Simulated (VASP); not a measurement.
# Li3ZrN (P6/mmm) in VASP: further runs

Li3ZrN is run at these levels: PBE; tasks: relaxation of cell and atoms.

Program: VASP 6.6.1. These are calculated values, not measurements. Logs are shortened: lines on timing, memory, paths and dates and some standing lists are left out, and cuts for length are marked.

### 1 The cell of the first run

Symmetry: P6/mmm, No. 191, hexagonal system. Conventional cell: a = 4.160 Å, b = 4.160 Å, c = 4.649 Å, α = 90.00°, β = 90.00°, γ = 120.00°. Li (site symmetry mmm) has 2 N at 2.08 Å and 4 Li at 2.08 Å within 2.8 Å. Zr (site symmetry 6/mmm) has 2 N at 2.32 Å and 12 Li at 3.12 Å within 3.2 Å. N (site symmetry 6/mmm) has 6 Li at 2.08 Å and 2 Zr at 2.32 Å within 2.8 Å.

The cell was generated, and may not be a known phase.

### 2 Relaxation of cell and atoms, PBE

Contents of INCAR:

```
SYSTEM = Li3ZrN
PREC     = Accurate       ! precision mode
ENCUT    = 600            ! plane-wave cutoff, eV
EDIFF    = 1E-7           ! SCF threshold, eV
ISMEAR   = 0              ! smearing method
SIGMA    = 0.1            ! smearing width, eV
LREAL    = .FALSE.        ! projectors in reciprocal space
LASPH    = .TRUE.         ! aspherical terms in the spheres
NELM     = 60             ! most SCF steps
ALGO     = Normal         ! electronic algorithm
ISIF     = 3              ! what is computed and relaxed
LWAVE    = .FALSE.        ! write WAVECAR
LCHARG   = .FALSE.        ! write CHGCAR
GGA      = PE             ! functional
IBRION   = 2              ! ionic algorithm
NSW      = 90             ! ionic steps
EDIFFG   = -0.04          ! ionic threshold
```

Contents of KPOINTS:

```
regular mesh
0
G
  6 6 4
  0 0 0
```

Contents of POSCAR:

```
Li3ZrN
1.0
    4.1603571900      0.0000000000      0.0000000000
   -2.0801786000      3.6029750200      0.0000000000
    0.0000000000      0.0000000000      4.6485874500
Li Zr N
3 1 1
Direct
    0.5000000000      0.0000000000      0.5000000000
    0.0000000000      0.5000000000      0.5000000000
    0.5000000000      0.5000000000      0.5000000000
    0.0000000000      0.0000000000      0.0000000000
    0.0000000000      0.0000000000      0.5000000000
```

Potentials or basis: VASP PAW PBE potentials, release 64 (Li_sv, Zr_sv, N).

The run is started by

```sh
cat potpaw_PBE.64/Li_sv/POTCAR potpaw_PBE.64/Zr_sv/POTCAR potpaw_PBE.64/N/POTCAR > POTCAR
mpirun -np 1 vasp_std > vasp.out
```

OUTCAR:

```text
SYSTEM = Li3ZrN
   PREC = Accurate
   ENCUT = 600
   EDIFF = 1E-7
   ISMEAR = 0
   LREAL = .FALSE.
   LASPH = .TRUE.
   NELM = 60
   ISIF = 3
   GGA = PE
   IBRION = 2
   NSW = 90
   EDIFFG = -0.04

 ion  position               nearest neighbor table
   1  0.500  0.000  0.500-   5 2.08   5 2.08   2 2.08   2 2.08   3 2.08   3 2.08   4 3.12   4 3.12
                             4 3.12   4 3.12
   2  0.000  0.500  0.500-   3 2.08   3 2.08   1 2.08   1 2.08   5 2.08   5 2.08   4 3.12   4 3.12
                             4 3.12   4 3.12
   3  0.500  0.500  0.500-   2 2.08   2 2.08   5 2.08   5 2.08   1 2.08   1 2.08   4 3.12   4 3.12
                             4 3.12   4 3.12
   4  0.000  0.000  0.000-   5 2.32   5 2.32   1 3.12   1 3.12   1 3.12   1 3.12   3 3.12   3 3.12
                             3 3.12   3 3.12   2 3.12   2 3.12   2 3.12   2 3.12
   5  0.000  0.000  0.500-   1 2.08   1 2.08   3 2.08   3 2.08   2 2.08   2 2.08   4 2.32   4 2.32

  LATTYP: Found a hexagonal cell.
 ALAT       =     4.1603571900
 C/A-ratio  =     1.1173529670

  Lattice vectors:

 A1 = (   4.1603571900,   0.0000000000,   0.0000000000)
 A2 = (  -2.0801786000,   3.6029750200,   0.0000000000)
 A3 = (   0.0000000000,   0.0000000000,   4.6485874500)

Analysis of symmetry for initial positions (statically):
=====================================================================
 Subroutine PRICEL returns:
 Original cell was already a primitive cell.

 Routine SETGRP: Setting up the symmetry group for a
 hexagonal supercell.

 Subroutine GETGRP returns: Found 24 space group operations
 (whereof 24 operations were pure point group operations)
 out of a pool of 24 trial point group operations.

The static configuration has the point symmetry D_6h.

Analysis of symmetry for dynamics (positions and initial velocities):
=====================================================================
 Subroutine PRICEL returns:
 Original cell was already a primitive cell.

 Routine SETGRP: Setting up the symmetry group for a
 hexagonal supercell.

 Subroutine GETGRP returns: Found 24 space group operations
 (whereof 24 operations were pure point group operations)
 out of a pool of 24 trial point group operations.

The dynamic configuration has the point symmetry D_6h.

 Subroutine INISYM returns: Found 24 space group operations
 (whereof 24 operations are pure point group operations),
 and found     1 'primitive' translations

----------------------------------------------------------------------------------------

                                     Primitive cell

  volume of cell :      69.6808

  direct lattice vectors                    reciprocal lattice vectors
     4.160357190  0.000000000  0.000000000     0.240363977  0.138774207  0.000000000
    -2.080178600  3.602975020  0.000000000     0.000000000  0.277548413  0.000000000
     0.000000000  0.000000000  4.648587450     0.000000000  0.000000000  0.215119111

  length of vectors
     4.160357190  4.160357197  4.648587450     0.277548414  0.277548413  0.215119111

  position of ions in fractional coordinates (direct lattice)
     0.500000000  0.000000000  0.500000000
     0.000000000  0.500000000  0.500000000
     0.500000000  0.500000000  0.500000000
     0.000000000  0.000000000  0.000000000
     0.000000000  0.000000000  0.500000000

  ion indices of the primitive-cell ions
   primitive index   ion index
                 1           1
                 2           2
                 3           3
                 4           4
                 5           5

----------------------------------------------------------------------------------------

 KPOINTS: regular mesh

Automatic generation of k-mesh.
 Grid dimensions read from file:
 generate k-points for:    6    6    4

 Generating k-lattice:

  Cartesian coordinates                     Fractional coordinates (reciprocal lattice)
     0.040060663  0.023129034  0.000000000     0.166666667  0.000000000  0.000000000
     0.000000000  0.046258069  0.000000000     0.000000000  0.166666667  0.000000000
     0.000000000  0.000000000  0.053779778     0.000000000  0.000000000  0.250000000

  Length of vectors
     0.046258069  0.046258069  0.053779778

  Shift w.r.t. Gamma in fractional coordinates (k-lattice)
     0.000000000  0.000000000  0.000000000

 Subroutine IBZKPT returns following result:
 ===========================================

 Found     21 irreducible k-points:

 Following reciprocal coordinates:
            Coordinates               Weight
  0.000000  0.000000  0.000000      1.000000
  0.166667 -0.000000  0.000000      6.000000
  0.333333 -0.000000  0.000000      6.000000
  0.500000 -0.000000  0.000000      3.000000
  0.166667  0.166667  0.000000      6.000000
  0.333333  0.166667  0.000000     12.000000
[... 13 lines left out ...]
  0.333333  0.166667  0.500000     12.000000
  0.333333  0.333333  0.500000      2.000000
   k-points           NKPTS =     21   k-points in BZ     NKDIM =     21   number of bands    NBANDS=     17
   number of dos      NEDOS =    301   number of ions     NIONS =      5
   total plane-waves  NPLWV =  51840
   dimension x,y,z NGX =    36 NGY =   36 NGZ =   40
   dimension x,y,z NGXF=    72 NGYF=   72 NGZF=   80
   ions per type =               3   1   1
   NGX,Y,Z   is equivalent  to a cutoff of  14.39, 14.39, 14.31 a.u.
   NGXF,Y,Z  is equivalent  to a cutoff of  28.77, 28.77, 28.61 a.u.
 SYSTEM =  Li3ZrN
   PREC   = accura    normal or accurate (medium, high low for compatibility)
   ISTART =      0    job   : 0-new  1-cont  2-samecut
   ICHARG =      2    charge: 1-file 2-atom 10-const
   ISPIN  =      1    spin polarized calculation?
   LNONCOLLINEAR =      F non collinear calculations
   LSORBIT =      F    spin-orbit coupling
   LASPH  =      T    aspherical Exc in radial PAW
   ENCUT  =  600.0 eV  44.10 Ry    6.64 a.u.   8.31  8.31  9.28*2*pi/ulx,y,z
   NELM   =     60;   NELMIN=  2; NELMDL= -5     # of ELM steps
   EDIFF  = 0.1E-06   stopping-criterion for ELM
   LREAL  =      F    real-space projection
   EDIFFG = -.4E-01   stopping-criterion for IOM
   NSW    =     90    number of steps for IOM
   IBRION =      2    ionic relax: 0-MD 1-quasi-New 2-CG
   NFREE  =      1    steps in history (QN), initial steepest desc. (CG)
   ISIF   =      3    stress and relaxation
   ISYM   =      2    0-nonsym 1-usesym 2-fastsym
   POTIM  = 0.5000    time-step for ionic-motion
   TEBEG  =    0.0;   TEEND  =   0.0 temperature during run
   PSTRESS=    0.0 pullay stress
   NELECT =      26.0000    total number of electrons
   NUPDOWN=      -1.0000    fix difference up-down
   EMIN   =  10.00;   EMAX   =-10.00  energy-range for DOS
   EFERMI =   0.00;   METHOD = LEGACY
   ISMEAR =     0;   SIGMA  =   0.10  broadening in eV -4-tet -1-fermi 0-gaus
   EFERMI_NEDOS =   21; number of points for ismear=-14 and -15
   IALGO  =     38    algorithm
   IMIX   =      4    mixing-type and parameters
     AMIX     =   0.40;   BMIX     =  1.00
     AMIX_MAG =   1.60;   BMIX_MAG =  1.00
  volume/ion in A,a.u.               =      13.94        94.05
  Fermi-wavevector in a.u.,A,eV,Ry     =   1.178587  2.227207 18.899409  1.389067
  Thomas-Fermi vector in A             =   2.314913
   LORBIT       =      0    0 simple, 1 ext, 2 COOP (PROOUT), +10 PAW based schemes
   GGA     = PE    functional components
   LHFCALC =     F    Hartree Fock is set to
   AEXX    =    0.0000 exact exchange contribution
   IVDW    =     0    specifies the selected vdW correction
   LEPSILON=     F    determine dielectric tensor
   LRPA    =     F    only Hartree local field effects (RPA)
 conjugate gradient relaxation of ions
 non-spin polarized calculation
 Gauss-broadening in eV      SIGMA  =   0.10
  energy-cutoff  :      600.00
  volume of cell :       69.68
 maximum number of plane-waves:      2358
 NGX is ok and might be reduce to    36

--------------------------------------- Ionic step        1  -------------------------------------------

 number of electron      26.0000015 magnetization

 Free energy of the ion-electron system (eV)
  ---------------------------------------------------
  ext. energy  EPLUGINS =         0.00000000
  ---------------------------------------------------
  free energy    TOTEN  =       -22.71742002 eV

  energy without entropy =      -22.70813830  energy(sigma->0) =      -22.71277916

------------------------ aborting loop because EDIFF is reached ----------------------------------------

  FORCE on cell =-STRESS in cart. coord.  units (eV):
  Direction    XX          YY          ZZ          XY          YZ          ZX
  --------------------------------------------------------------------------------------
  -------------------------------------------------------------------------------------
  Total        0.8868641      0.8868641     -8.3024605     -0.0000000     -0.0000000      0.0000000
  in kB       20.3917637     20.3917638   -190.8993842     -0.0000000     -0.0000000      0.0000000
  external PRESSURE =     -50.0386189 kB  Pullay stress =       0.0000000 kB
[... 141 lines left out ...]
  energy  without entropy=      -23.1125052951  energy(sigma->0) =      -23.11844738

--------------------------------------- Ionic step        5  -------------------------------------------

 number of electron      26.0000010 magnetization

 Free energy of the ion-electron system (eV)
  ---------------------------------------------------
  ext. energy  EPLUGINS =         0.00000000
  ---------------------------------------------------
  free energy    TOTEN  =       -23.16056539 eV

  energy without entropy =      -23.15062876  energy(sigma->0) =      -23.15559708

 E-fermi :   4.7180     XC(G=0):  -9.4067

 val. band max:        4.7108224909   @ k =   0.1667  -0.0000   0.2500
 cond. band min:       4.8006124784   @ k =   0.3333   0.3333   0.0000
 fundamental gap:      0.0897899875
 Fermi energy:         4.7179721279

 k-point     1 :       0.0000    0.0000    0.0000
  band No.  band energies     occupation
      1     -44.5622      2.00000
      2     -42.2490      2.00000
      3     -42.0109      2.00000
      4     -42.0109      2.00000
      5     -22.6366      2.00000
      6     -22.5923      2.00000
[... 9 lines left out ...]
     16       5.9780      0.00000
     17       5.9780      0.00000
[... 430 lines left out ...]
  FREE ENERGIE OF THE ION-ELECTRON SYSTEM (eV)
  ---------------------------------------------------
  free  energy   TOTEN  =       -23.1605653950 eV

  energy  without entropy=      -23.1506287637  energy(sigma->0) =      -23.15559708

 reached required accuracy - stopping structural energy minimisation
```

It took 3.5 min on 1 thread of Oxide Virtual Turin-like, shared host; peak memory 0.21 GiB.

What came out:

```
Free energy                           : -23.1606 eV
Relaxed volume                        : 14.23 Å³/atom
Relaxed cell                          : a = 4.392 Å, b = 4.392 Å, c = 4.261 Å, α = 90.00°, β = 90.00°, γ = 120.00°
Space group after relaxing (to 0.1 Å) : P6/mmm (No. 191)
Energy gained by relaxing             : 88.6 meV/atom
Ionic steps                           : 5
Pressure after relaxing               : 0.3 GPa
Band gap on the k mesh                : zero (bands 13 and 14 overlap by 0.74 eV)
```

Stress tensor (GPa, compression positive):
```
 0.45  0.00  0.00
 0.00  0.45  0.00
 0.00  0.00 -0.03
```

Step by step:
```
step  energy change (eV)  largest force (eV/Å)  pressure (GPa)  volume (Å³)
   1              0.0000                0.0000           -5.00        69.68
   2             -0.3569                0.0000            4.00        65.20
   3             -0.3596                0.0000            3.16        65.50
   4             -0.4070                0.0000            1.92        67.56
   5             -0.4431                0.0000            0.29        71.16
```

Final structure:
```xyz
5
Lattice="4.3916 0.0000 0.0000 -2.1958 3.8033 0.0000 0.0000 0.0000 4.2606" Properties=species:S:1:pos:R:3 pbc="T T T"
Li    2.1958    0.0000    2.1303
Li   -1.0979    1.9016    2.1303
Li    1.0979    1.9016    2.1303
Zr    0.0000    0.0000    0.0000
N     0.0000    0.0000    2.1303
```

Levels at points of the mesh, in eV from the Fermi level:
```tsv
k point	band 11	band 12	band 13	band 14	band 15	band 16
(0.00, 0.00, 0.00)	-3.16	-2.21	0.61	0.61	1.06	1.26
(0.50, 0.00, 0.00)	-1.82	-1.72	-0.37	0.84	0.94	1.80
(0.00, 0.00, 0.50)	-4.57	-2.81	0.60	0.60	0.89	1.56
(0.50, 0.00, 0.50)	-4.43	-1.11	-0.59	1.14	2.01	2.43
```

Caveat: the cutoff is under 1.25 times the usual one of these potentials, so pressure, stress and relaxed cells hold a basis-set (Pulay) error.

### 3 Relaxation of cell and atoms, PBE

This run uses another cell than the first one, of 14.35 Å³/atom.

Contents of INCAR:

```
SYSTEM = Li3ZrN
ALGO = Fast ; EDIFF = 1E-6
EDIFFG = -0.01 ; ENCUT = 600
GGA = PE ; IBRION = 2
ISIF = 3 ; ISMEAR = 0
LASPH = .TRUE. ; LCHARG = .FALSE.
LREAL = .FALSE. ; LWAVE = .FALSE.
NELM = 60 ; NSW = 100
PREC = Accurate ; SIGMA = 0.1
```

Contents of KPOINTS:

```
k-points
0
G
  12 12 10
  0 0 0
```

Changes to POSCAR since step 2:

```diff
@@ -2,5 +2,5 @@
 1.0
-    4.1603571900      0.0000000000      0.0000000000
-   -2.0801786000      3.6029750200      0.0000000000
-    0.0000000000      0.0000000000      4.6485874500
+    4.4124065416      0.0000000000      0.0000000000
+   -2.2062032708      3.8212561569      0.0000000000
+    0.0000000000      0.0000000000      4.2542741183
 Li Zr N
```

Potentials or basis: VASP PAW PBE potentials, release 64 (Li_sv, Zr_sv, N).

The run is started by

```sh
cat potpaw_PBE.64/Li_sv/POTCAR potpaw_PBE.64/Zr_sv/POTCAR potpaw_PBE.64/N/POTCAR > POTCAR
mpirun -np 1 vasp_std > vasp.out
```

Run time: 40 min. Hardware: 1 thread of Oxide Virtual Turin-like, shared host; peak memory 0.32 GiB.

It converged, with:

```yaml
Free_energy: -23.1755 eV
Relaxed_volume: 14.40 Å³/atom
Relaxed_cell: a = 4.424 Å, b = 4.424 Å, c = 4.248 Å, α = 90.00°, β = 90.00°, γ = 120.00°
Space_group_after_relaxing_to_0.1_Å: P6/mmm (No. 191)
Energy_gained_by_relaxing: 0.5 meV/atom
Ionic_steps: 9
Pressure_after_relaxing: 0.1 GPa
Band_gap_on_the_k_mesh: zero (bands 13 and 14 overlap by 0.75 eV)
```

Step by step:
```tsv
step	energy change (eV)	largest force (eV/Å)	pressure (GPa)	volume (Å³)
1	0.0000	0.0000	0.02	71.73
2	-0.0022	0.0000	0.09	71.75
3	-0.0021	0.0000	0.27	71.79
4	-0.0022	0.0000	0.15	71.77
5	-0.0022	0.0000	0.16	71.81
6	-0.0023	0.0000	0.09	71.93
7	-0.0023	0.0000	0.12	71.94
8	-0.0023	0.0000	0.10	71.98
9	-0.0023	0.0000	0.05	72.01
```

Final structure:
```
Li Zr N
1.0
     4.42420    0.00000    0.00000
    -2.21210    3.83147    0.00000
     0.00000    0.00000    4.24811
Li Zr N
3 1 1
Direct
  0.50000 0.00000 0.50000
  0.00000 0.50000 0.50000
  0.50000 0.50000 0.50000
  0.00000 0.00000 0.00000
  0.00000 0.00000 0.50000
```

Levels at points of the mesh, in eV from the Fermi level:
```csv
k point,band 9,band 10,band 11,band 12,band 13,band 14,band 15,band 16,band 17
"(0.00, 0.00, 0.00)",-4.00,-4.00,-3.39,-2.41,0.37,0.37,0.80,1.01,1.01
"(0.50, 0.00, 0.00)",-4.37,-3.85,-2.05,-1.95,-0.56,0.56,0.70,1.47,1.53
"(0.00, 0.00, 0.50)",-5.64,-4.83,-4.83,-3.03,0.37,0.37,0.61,1.30,3.74
"(0.50, 0.00, 0.50)",-5.35,-4.98,-4.70,-1.32,-0.81,0.87,1.75,2.13,2.64
```

Caveat: the cutoff is under 1.25 times the usual one of these potentials, so pressure, stress and relaxed cells hold a basis-set (Pulay) error.

The gap in the log of VASP goes by the Fermi energy; the results here count the filled bands.